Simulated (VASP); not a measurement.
Input of a VASP 6.6.1 run:

INCAR

```
SYSTEM = Ta
PREC = Accurate
ENCUT = 400
EDIFF = 1E-6
ISMEAR = 1
SIGMA = 0.1
LREAL = .FALSE.
LASPH = .TRUE.
NELM = 120
ALGO = Normal
ISIF = 2
LWAVE = .FALSE.
LCHARG = .FALSE.
LDIPOL = .TRUE.
IDIPOL = 3
DIPOL = 0.5 0.5 0.341
GGA = PE
NBANDS = 24
GGA_COMPAT = .FALSE.
NELMDL = -8
```

The input KPOINTS:

```
Automatic mesh
0
G
  12 12 1
  0 0 0
```

The input POSCAR:

```
Ta
1.0
    2.8742890860      0.0000000044      0.0000000000
   -0.9580963242      2.7099057518      0.0000000000
    0.0000000000      0.0000000000     24.2328973590
Ta
3
Direct
    0.0000000000      0.0000000000      0.2475973018
    0.5000000000      0.5000000000      0.3402198603
    0.0000000000      0.0000000000      0.4349282571
```

Potentials or basis: VASP PAW PBE potentials, release 64 (Ta_pv).

Launch:

```bash
$ cat potpaw_PBE.64/Ta_pv/POTCAR > POTCAR
$ mpirun -np 1 vasp_std > vasp.out
```

Predict the band gap on the k mesh.

zero (an odd number of electrons rules out a gap without spin polarisation).

Estimate the largest force.

0.284 eV/Å.

Forces in eV/Å, atoms in the order of the input:
```
Ta   0.000  0.000 -0.128
Ta   0.000  0.000  0.284
Ta   0.000  0.000 -0.156
```

Caveat: spin-orbit coupling is left out, which moves the levels of the heavy elements.

The PBE single point behind this (3 atoms in its input) took 6.1 min of wall time on one MPI rank of Intel Xeon 8481C. The host was shared, so the time is rough.
